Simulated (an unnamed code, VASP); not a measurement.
One calculation of ZrSe2, two programs

File INCAR:

```
SYSTEM = ZrSe2
PREC = Accurate
ENCUT = 400
EDIFF = 1E-6
ISMEAR = 0
SIGMA = 0.05
LREAL = .False.
LASPH = .True.
NELM = 120
ALGO = Normal
ISIF = 2
LWAVE = .False.
LCHARG = .False.
LDIPOL = .True.
IDIPOL = 3
DIPOL = 0.5 0.5 0.500
GGA = PE
IVDW = 12
NBANDS = 33
GGA_COMPAT = .False.
NELMDL = -8
```

File KPOINTS:

```
Automatic mesh
0
Gamma
  21 21 1
  0 0 0
```

File POSCAR:

```
ZrSe2
1.0
    3.7979980600      0.0000000000      0.0000000000
   -1.8989990300      3.2891628000      0.0000000000
    0.0000000000      0.0000000000     27.2880001872
Se Zr
4 2
Direct
    0.6666666665      0.3333333335      0.3313981671
    0.3333333335      0.6666666670      0.4466832611
    0.6666666665      0.3333333335      0.5533166987
    0.3333333335      0.6666666670      0.6686020173
    0.0000000000      0.0000000000      0.3890757725
    0.0000000000      0.0000000000      0.6109240832
```

Input for the unnamed code:

```yaml
crystal:
  lattice:
    - [3.79799806, 0.0, 0.0]
    - [-1.89899903, 3.2891628, 0.0]
    - [0.0, 0.0, 27.2880001872]
  atoms:
    - { symbol: Se, position: [0.6666666665, 0.3333333335, 0.3313981671] }
    - { symbol: Zr, position: [0.0, 0.0, 0.3890757725] }
    - { symbol: Se, position: [0.3333333335, 0.666666667, 0.4466832611] }
    - { symbol: Se, position: [0.6666666665, 0.3333333335, 0.5533166987] }
    - { symbol: Zr, position: [0.0, 0.0, 0.6109240832] }
    - { symbol: Se, position: [0.3333333335, 0.666666667, 0.6686020173] }
basis:
  ecutwfc: 420.0
  fft_grid_basis: typed
kpoints:
  mp_grid: { grid: [21, 21, 1] }
hamiltonian:
  xc: pbe
  dispersion: d3bj
  pseudopotentials: { kind: paw }
scf:
  occupations: { method: gaussian, width: 0.05 }
output:
  forces: true
  eigenvalues: true
  band_densities:
    - { e_range: [-2.25, -1.45] }
    - { e_range: [-1.45, -0.85] }
    - { e_range: [-0.85, -0.5] }
    - { e_range: [-0.5, 0.0] }
    - { e_range: [0.0, 0.5] }
    - { e_range: [0.5, 0.85] }
    - { e_range: [0.85, 1.45] }
    - { e_range: [1.45, 2.05] }
  band_residual_tolerance: 1.0e-05
  write_potential: true
  elf: true
  write_density: true
  volumetric_format: npy
efield:
  axis: 3
  dipole_correction: true
  ramp_width: 0.04
checkpoint:
  read: start.run
  write: ck
  compress: false
  write_wavefunctions: false
  write_every: 100000
```

Alike in both runs: task single point; functional PBE; dispersion D3(BJ); k mesh 21 × 21 × 1; occupations gaussian, width 0.05 eV; no spin polarisation.

|  | VASP | unnamed code |
| --- | --- | --- |
| version | VASP 6.6.1 | unnamed code |
| potentials or method | VASP PAW PBE potentials, release 64 (Se, Zr_sv) | scalar-relativistic, plane waves, PAW |
| plane-wave cutoff (eV) | 400 | 420 |
| valence electrons in the cell | 48 | 88 |

```tsv
	VASP	unnamed code	unnamed code less VASP
gap on the k mesh at the Fermi level (eV)	0.45	0.45	+0.001
rms of the force components (eV/Å)	0.011	0.005	-0.0061
```

VASP's potentials hold 48 valence electrons a cell and the unnamed code's 88, so a difference there can come from the potentials and not from the codes. The unnamed code's warnings: published levels not confirmed, xc potential rough in thin density.

Time and hardware:

|  | unnamed code | VASP |
| --- | --- | --- |
| wall time | 20 s | not given |
| run on | 2 threads | 1 core |
| processor | AMD EPYC 9R45 (Zen 5) | AMD EPYC 9R45 (Zen 5) |
| launch command | `dft run input.yaml --threads 2 --pin off --max-ram 4423MiB --backend cpu --events-out ev --progress --plain --runs-dir out` | `mpirun -np 1 vasp_std > vasp.out` |

Each time is that of a single run on a host shared with other jobs, which can slow it. A run may also have computed things that aren't shown. The unnamed code was a development build. These times show the scale of the cost.
